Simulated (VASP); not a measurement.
# CdF2 (Fm-3m) in VASP: settings compared, part 2 of 2

VASP 6.6.1. Earlier steps stand in the parts before.

## Step 3: Vibrations by perturbation theory, PBE

The input, INCAR:

```
PREC = Accurate
ENCUT = 520
EDIFF = 1E-8
ISMEAR = 0
SIGMA = 0.01
LREAL = F
LASPH = T
NELM = 80
ALGO = Normal
ISIF = 2
LWAVE = F
LCHARG = F
GGA = PE
IBRION = 8
NSW = 1
LEPSILON = T
```

The input, KPOINTS:

```
Automatic mesh
0
Gamma
  8 8 8
```

The input, POSCAR:

```
CdF2
1.0
    0.0000000000      2.7407041214      2.7407041214
    2.7407041214      0.0000000000      2.7407041214
    2.7407041214      2.7407041214      0.0000000000
Cd F
1 2
Direct
    0.0000000000      0.0000000000      0.0000000000
    0.2500000000      0.2500000000      0.2500000000
    0.7500000000      0.7500000000      0.7500000000
```

Potentials or basis: VASP PAW PBE potentials, release 64 (Cd, F).

On the command line:

```bash
cat potpaw_PBE.64/Cd/POTCAR potpaw_PBE.64/F/POTCAR > POTCAR
mpirun -np 1 vasp_std > vasp.out
```

OUTCAR:

```text
PREC = Accurate
   ENCUT = 520
   EDIFF = 1E-8
   ISMEAR = 0
   LREAL = F
   LASPH = T
   NELM = 80
   ISIF = 2
   GGA = PE
   IBRION = 8
   NSW = 1
   LEPSILON = T

 ion  position               nearest neighbor table
   1  0.000  0.000  0.000-   3 2.37   3 2.37   3 2.37   2 2.37   2 2.37   2 2.37   3 2.37   2 2.37

   2  0.250  0.250  0.250-   1 2.37   1 2.37   1 2.37   1 2.37
   3  0.750  0.750  0.750-   1 2.37   1 2.37   1 2.37   1 2.37

  LATTYP: Found a face centered cubic cell.
 ALAT       =     5.4814082428

  Lattice vectors:

 A1 = (   0.0000000000,   2.7407041214,   2.7407041214)
 A2 = (   2.7407041214,   0.0000000000,   2.7407041214)
 A3 = (   2.7407041214,   2.7407041214,   0.0000000000)

Analysis of symmetry for initial positions (statically):
=====================================================================
 Subroutine PRICEL returns:
 Original cell was already a primitive cell.

 Routine SETGRP: Setting up the symmetry group for a
 face centered cubic supercell.

 Subroutine GETGRP returns: Found 48 space group operations
 (whereof 48 operations were pure point group operations)
 out of a pool of 48 trial point group operations.

The static configuration has the point symmetry O_h .

Analysis of symmetry for dynamics (positions and initial velocities):
=====================================================================
[... 757 lines left out ...]
 ion    1
    1     2.45190     0.00000     0.00000
    2     0.00000     2.45190     0.00000
    3     0.00000     0.00000     2.45190
 ion    2
    1    -1.22595     0.00000     0.00000
    2     0.00000    -1.22595     0.00000
    3     0.00000     0.00000    -1.22595
 ion    3
    1    -1.22595     0.00000     0.00000
    2     0.00000    -1.22595     0.00000
    3     0.00000     0.00000    -1.22595

 INTERNAL STRAIN TENSOR FOR ION    3 for displacements in x,y,z  (eV/Angst):
          X           Y           Z          XY          YZ          ZX
  --------------------------------------------------------------------------------
  x    -0.00000     0.00000     0.00000     0.00000     1.46839     0.00000
  y     0.00000    -0.00000     0.00000     0.00000     0.00000     1.46839
  z     0.00000     0.00000    -0.00000     1.46839     0.00000     0.00000

 SECOND DERIVATIVES (NOT SYMMETRIZED)
 ------------------------------------
               1X          1Y          1Z          2X          2Y          2Z          3X          3Y          3Z
  1X    -4.384240    0.000000    0.000000    2.192120    0.000000    0.000000    2.192120    0.000000    0.000000
  1Y     0.000000   -4.384240    0.000000    0.000000    2.192120    0.000000    0.000000    2.192120    0.000000
  1Z     0.000000    0.000000   -4.384240    0.000000    0.000000    2.192120    0.000000    0.000000    2.192120
  2X     2.184923    0.000000    0.000000   -4.030592    0.000000    0.000000    1.845669    0.000000    0.000000
  2Y     0.000000    2.184923    0.000000    0.000000   -4.030592    0.000000    0.000000    1.845669    0.000000
  2Z     0.000000    0.000000    2.184923    0.000000    0.000000   -4.030592    0.000000    0.000000    1.845669
  3X     2.184923    0.000000    0.000000    1.845669    0.000000    0.000000   -4.030592    0.000000    0.000000
  3Y     0.000000    2.184923    0.000000    0.000000    1.845669    0.000000    0.000000   -4.030592    0.000000
  3Z     0.000000    0.000000    2.184923    0.000000    0.000000    1.845669    0.000000    0.000000   -4.030592

 Eigenvectors and eigenvalues of the dynamical matrix
 ----------------------------------------------------

   1 f  =    8.694554 THz    54.629493 2PiTHz  290.019099 cm-1    35.957769 meV
             X         Y         Z           dx          dy          dz
      0.000000  0.000000  0.000000     0.000000    0.000000    0.000000
      1.370352  1.370352  1.370352    -0.523446   -0.475400   -0.000000
      4.111056  4.111056  4.111056     0.523446    0.475400   -0.000000
[... 43 lines left out ...]
   9 f/i=    0.004387 THz     0.027564 2PiTHz    0.146333 cm-1     0.018143 meV
             X         Y         Z           dx          dy          dz
      0.000000  0.000000  0.000000     0.003817    0.086166   -0.859836
      1.370352  1.370352  1.370352     0.001572    0.035481   -0.354062
      4.111056  4.111056  4.111056     0.001572    0.035481   -0.354062

--------------------------------------------------------------------------------------------------------

 MACROSCOPIC STATIC DIELECTRIC TENSOR IONIC CONTRIBUTION
 ------------------------------------------------------
           6.033013     0.000000    -0.000000
           0.000000     6.033013    -0.000000
          -0.000000    -0.000000     6.033013
 ------------------------------------------------------

 ELASTIC MODULI CONTR FROM IONIC RELAXATION (kBar)
 Direction    XX          YY          ZZ          XY          YZ          ZX
 --------------------------------------------------------------------------------
 XX          -0.0000     -0.0000     -0.0000      0.0000      0.0000      0.0000
 YY          -0.0000     -0.0000      0.0000     -0.0000      0.0000      0.0000
 ZZ          -0.0000      0.0000     -0.0000      0.0000      0.0000     -0.0000
 XY           0.0000     -0.0000      0.0000    -28.5564     -0.0000      0.0000
 YZ           0.0000      0.0000      0.0000     -0.0000    -28.5564     -0.0000
 ZX           0.0000      0.0000     -0.0000      0.0000     -0.0000    -28.5564
 --------------------------------------------------------------------------------

 PIEZOELECTRIC TENSOR IONIC CONTR  for field in x, y, z        (C/m^2)
          XX          YY          ZZ          XY          YZ          ZX
  --------------------------------------------------------------------------------
  x     0.00000    -0.00000     0.00000    -0.00000    -0.00000     0.00000
  y    -0.00000     0.00000     0.00000    -0.00000     0.00000    -0.00000
  z    -0.00000    -0.00000    -0.00000     0.00000     0.00000     0.00000
```

OSZICAR:

```text
N       E                     dE             d eps       ncg     rms          rms(c)
DAV:   1     0.196623691894E+03    0.19662E+03   -0.15691E+04  1018   0.154E+03
DAV:   2    -0.470795470311E+01   -0.20133E+03   -0.19695E+03  1160   0.379E+02
DAV:   3    -0.126506470528E+02   -0.79427E+01   -0.79272E+01  1040   0.845E+01
DAV:   4    -0.126879685922E+02   -0.37322E-01   -0.37316E-01  1147   0.586E+00
[... 149 lines left out ...]
RMM:   8    -0.536379098172E+00   -0.45798E-06   -0.39318E-08  5157   0.327E-04    0.545E-05
RMM:   9    -0.536378433906E+00    0.66427E-06   -0.37466E-08  5246   0.244E-04    0.104E-05
RMM:  10    -0.536378208586E+00    0.22532E-06   -0.37558E-08  4627   0.169E-04    0.544E-06
RMM:  11    -0.536378197875E+00    0.10712E-07   -0.37965E-08  5346   0.161E-04    0.109E-06
RMM:  12    -0.536378192539E+00    0.53358E-08   -0.40435E-08  3663   0.149E-04    0.431E-07
 Linear response finished
```

stdout:

```text
POSCAR found type information on POSCAR CdF
 POSCAR found :  2 types and       3 ions
 scaLAPACK will be used
 LDA part: xc-table for (Slater+PW92), standard interpolation
 POSCAR, INCAR and KPOINTS ok, starting setup
 FFT: planning ... GRIDC
 FFT: planning ... GRID_SOFT
 FFT: planning ... GRID
 WAVECAR not read
 entering main loop
[... 23 lines left out ...]
  Direction:   3
 dielectric tensor                  component  3 :    -0.009     0.034     2.816
 Linear response DOF=           2
 Linear response progress:
 first order change of Fermi-energy  -0.53541E-04
 force on displaced ion       1 direction 1 :  -4.384   0.000   0.000
 Born effective charge ion    1 direction 1 :   2.451   0.000   0.000
 Linear response progress:
 first order change of Fermi-energy   0.57176E-04
 force on displaced ion       2 direction 1 :  -4.031   0.000   0.000
 Born effective charge ion    2 direction 1 :  -1.227   0.000   0.000
 Born effective charges drift removed
 Linear response finished
```

Wall time 3 min (1 thread of Intel Xeon 6975P-C (Granite Rapids), shared host); peak memory 0.35 GiB.

Results:

* Electronic dielectric tensor (diagonal): 2.82
* Born charges (mean of the diagonal): Cd +2.45; F -1.23 e
* Highest phonon frequency at Γ, LO-TO splitting left out: 290 cm⁻¹

Phonon frequencies in cm⁻¹ (negative: imaginary):
```
              q point                    frequencies
(0.000, 0.000, 0.000)  0 0 0 205 205 205 290 290 290
```

Electronic dielectric tensor:
```
2.82 0.00 0.00
0.00 2.82 0.00
0.00 0.00 2.82
```

Born effective charge tensors (e):
atom 1, Cd
```
2.45 0.00 0.00
0.00 2.45 0.00
0.00 0.00 2.45
```
atom 2, F
```
-1.23  0.00  0.00
 0.00 -1.23  0.00
 0.00  0.00 -1.23
```
atom 3, F
```
-1.23  0.00  0.00
 0.00 -1.23  0.00
 0.00  0.00 -1.23
```

## Step 4: Elastic constants, PBE

The input, INCAR:

```
PREC = Accurate ; ENCUT = 600
EDIFF = 1E-8 ; ISMEAR = 0
SIGMA = 0.01 ; LREAL = False
LASPH = True ; NELM = 100
ALGO = Normal ; ISIF = 3
LWAVE = False ; LCHARG = False
GGA = PE ; IBRION = 6
NFREE = 2 ; POTIM = 0.015
NSW = 1
```

KPOINTS is that of step 3.

POSCAR is that of step 3.

Potentials or basis: VASP PAW PBE potentials, release 64 (Cd, F).

On the command line:

```bash
cat potpaw_PBE.64/Cd/POTCAR potpaw_PBE.64/F/POTCAR > POTCAR
mpirun -np 1 vasp_std > vasp.out
```

OUTCAR:

```text
PREC = Accurate
   ENCUT = 600
   EDIFF = 1E-8
   ISMEAR = 0
   LREAL = False
   LASPH = True
   NELM = 100
   ISIF = 3
   GGA = PE
   IBRION = 6
   NFREE = 2
   POTIM = 0.015
   NSW = 1

 ion  position               nearest neighbor table
   1  0.000  0.000  0.000-   3 2.37   3 2.37   3 2.37   2 2.37   2 2.37   2 2.37   3 2.37   2 2.37

   2  0.250  0.250  0.250-   1 2.37   1 2.37   1 2.37   1 2.37
   3  0.750  0.750  0.750-   1 2.37   1 2.37   1 2.37   1 2.37

  LATTYP: Found a face centered cubic cell.
 ALAT       =     5.4814082428

  Lattice vectors:

 A1 = (   0.0000000000,   2.7407041214,   2.7407041214)
 A2 = (   2.7407041214,   0.0000000000,   2.7407041214)
 A3 = (   2.7407041214,   2.7407041214,   0.0000000000)

Analysis of symmetry for initial positions (statically):
[... 913 lines left out ...]
  z     0.00000     0.00000     0.00000     0.00000     0.00000     0.00000

 INTERNAL STRAIN TENSOR FOR ION    3 for displacements in x,y,z  (eV/Angst):
          X           Y           Z          XY          YZ          ZX
  --------------------------------------------------------------------------------
  x     0.00000     0.00000     0.00000     0.00000     1.45976     0.00000
  y    -0.00000    -0.00000    -0.00000     0.00000     0.00000     1.45976
  z    -0.00000    -0.00000     0.00000     1.45976     0.00000     0.00000

 Eigenvectors and eigenvalues of the dynamical matrix
 ----------------------------------------------------

   1 f  =    8.681259 THz    54.545959 2PiTHz  289.575630 cm-1    35.902786 meV
             X         Y         Z           dx          dy          dz
      0.000000  0.000000  0.000000     0.000000   -0.000000   -0.000000
      1.370352  1.370352  1.370352     0.700148   -0.098959    0.000000
      4.111056  4.111056  4.111056    -0.700148    0.098959   -0.000000
[... 43 lines left out ...]
   9 f/i=    0.000307 THz     0.001929 2PiTHz    0.010239 cm-1     0.001270 meV
             X         Y         Z           dx          dy          dz
      0.000000  0.000000  0.000000     0.599501    0.622547   -0.019214
      1.370352  1.370352  1.370352     0.246484    0.255960   -0.007900
      4.111056  4.111056  4.111056     0.246484    0.255960   -0.007900

--------------------------------------------------------------------------------------------------------

 ELASTIC MODULI CONTR FROM IONIC RELAXATION (kBar)
 Direction    XX          YY          ZZ          XY          YZ          ZX
 --------------------------------------------------------------------------------
 XX          -0.0000     -0.0000     -0.0000      0.0000     -0.0000      0.0000
 YY          -0.0000     -0.0000     -0.0000      0.0000     -0.0000      0.0000
 ZZ          -0.0000     -0.0000     -0.0000      0.0000     -0.0000      0.0000
 XY           0.0000      0.0000      0.0000    -28.3083      0.0000     -0.0000
 YZ          -0.0000     -0.0000     -0.0000     -0.0000    -28.3083      0.0000
 ZX           0.0000      0.0000      0.0000     -0.0000      0.0000    -28.3083
 --------------------------------------------------------------------------------

 TOTAL ELASTIC MODULI (kBar)
 Direction    XX          YY          ZZ          XY          YZ          ZX
 --------------------------------------------------------------------------------
 XX        1638.7134    607.3801    607.3801      0.0000     -0.0000      0.0000
 YY         607.3801   1638.7134    607.3801      0.0000      0.0000      0.0000
 ZZ         607.3801    607.3801   1638.7134      0.0000     -0.0000      0.0000
 XY           0.0000      0.0000      0.0000    176.0012      0.0000     -0.0000
 YZ          -0.0000      0.0000     -0.0000     -0.0000    176.0012      0.0000
 ZX           0.0000      0.0000      0.0000     -0.0000      0.0000    176.0012
 --------------------------------------------------------------------------------
```

It took 5 min on 1 thread of Intel Xeon 6975P-C (Granite Rapids), shared host; peak memory 0.34 GiB.

Results:

| Item | Value |
| --- | --- |
| Elastic constants C11, C12, C44 | 164, 61, 18 GPa |
| Voigt bulk modulus | 95 GPa |
| Highest phonon frequency at Γ, LO-TO splitting left out | 290 cm⁻¹ |

Phonon frequencies in cm⁻¹ (negative: imaginary):
```tsv
q point	frequencies
(0.000, 0.000, 0.000)	0 0 0 204 204 204 290 290 290
```

Elastic tensor in Voigt notation (GPa, in the Cartesian axes of the cell as first typed):
```
164  61  61   0   0   0
 61 164  61   0   0   0
 61  61 164   0   0   0
  0   0   0  18   0   0
  0   0   0   0  18   0
  0   0   0   0   0  18
```

Clamped-ion elastic tensor (GPa):
```
164  61  61   0   0   0
 61 164  61   0   0   0
 61  61 164   0   0   0
  0   0   0  20   0   0
  0   0   0   0  20   0
  0   0   0   0   0  20
```
